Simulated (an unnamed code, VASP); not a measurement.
# Al4AsN3 in VASP and in the unnamed code

File POSCAR:

```
Al4AsN3
1.0
    4.7025649201      0.0000000000      0.0000000000
    0.0000000000      4.7025649201      0.0000000000
    0.0000000000      0.0000000000      4.7025649201
N Al As
3 4 1
Direct
    0.5000000000      0.0000000000      0.0000000000
    0.0000000000      0.5000000000      0.0000000000
    0.0000000000      0.0000000000      0.5000000000
    0.2245143291      0.7754856709      0.7754856709
    0.7754856709      0.2245143291      0.7754856709
    0.7754856709      0.7754856709      0.2245143291
    0.2245143291      0.2245143291      0.2245143291
    0.5000000000      0.5000000000      0.5000000000
```

File INCAR.step1:

```
PREC = Accurate ; ENCUT = 660
ISMEAR = -1 ; SIGMA = 0.02
LREAL = False ; LASPH = True
NELM = 120 ; NBANDS = 26
GGA = PE ; ALGO = Normal
EDIFF = 1E-5 ; LWAVE = True
LCHARG = False ; GGA_COMPAT = False
```

INCAR.step2

```
PREC = Accurate ; ENCUT = 660
EDIFF = 1E-6 ; ISMEAR = -1
SIGMA = 0.02 ; LREAL = False
LASPH = True ; NELM = 120
ALGO = Normal ; ISIF = 2
LWAVE = False ; LCHARG = True
METAGGA = R2SCAN ; LMIXTAU = True
LELF = True ; LVHAR = True
NBANDS = 26 ; ISTART = 1
GGA_COMPAT = False
```

KPOINTS

```
Automatic mesh
0
Gamma
  4 4 4
```

Input for the unnamed code:

```yaml
crystal:
  lattice:
    - [4.7025649201, 0.0, 0.0]
    - [0.0, 4.7025649201, 0.0]
    - [0.0, 0.0, 4.7025649201]
  atoms:
    - { symbol: "N", position: [0.5, 0.0, 0.0] }
    - { symbol: Al, position: [0.2245143291, 0.7754856709, 0.7754856709] }
    - { symbol: "N", position: [0.0, 0.5, 0.0] }
    - { symbol: Al, position: [0.7754856709, 0.2245143291, 0.7754856709] }
    - { symbol: "N", position: [0.0, 0.0, 0.5] }
    - { symbol: Al, position: [0.7754856709, 0.7754856709, 0.2245143291] }
    - { symbol: As, position: [0.5, 0.5, 0.5] }
    - { symbol: Al, position: [0.2245143291, 0.2245143291, 0.2245143291] }
kpoints:
  mp_grid: { grid: [4, 4, 4] }
hamiltonian:
  xc: r2scan
scf:
  occupations: { method: fermi_dirac, width: 0.02 }
  n_extra_bands: 6
output:
  forces: true
  stress: true
  eigenvalues: true
```

Alike in both runs: task single point; functional r2SCAN; k mesh 4 × 4 × 4; occupations fermi-dirac, width 0.02 eV; no spin polarisation.

|  | VASP | unnamed code |
| --- | --- | --- |
| version | VASP 6.6.1 | unnamed code |
| potentials or method | VASP PAW PBE potentials, release 64 (N, Al, As) | plane waves, PAW |
| plane-wave cutoff (eV) | 660 | 500 |
| valence electrons in the cell | 32 | 42 |

```csv
,VASP,unnamed code,unnamed code less VASP
pressure (GPa),-0.1,0.0,+0.14
rms of the force components (eV/Å),0.058,0.047,-0.0115
```

VASP's potentials were made for PBE, not for r2SCAN. VASP's potentials hold 32 valence electrons a cell and the unnamed code's 42, so a difference there can come from the potentials and not from the codes.

Cost of the runs:

- unnamed code: 3.8 s of wall time on 2 threads of an Arm Neoverse V2, started by `dft run input.yaml --threads 2 --pin off --max-ram 3686MiB --backend cpu --events-out ev --progress --plain --runs-dir out`.

Each run was timed once on a host shared with other jobs, which can slow it. A time includes anything else that the run computed. The unnamed code was a development build.
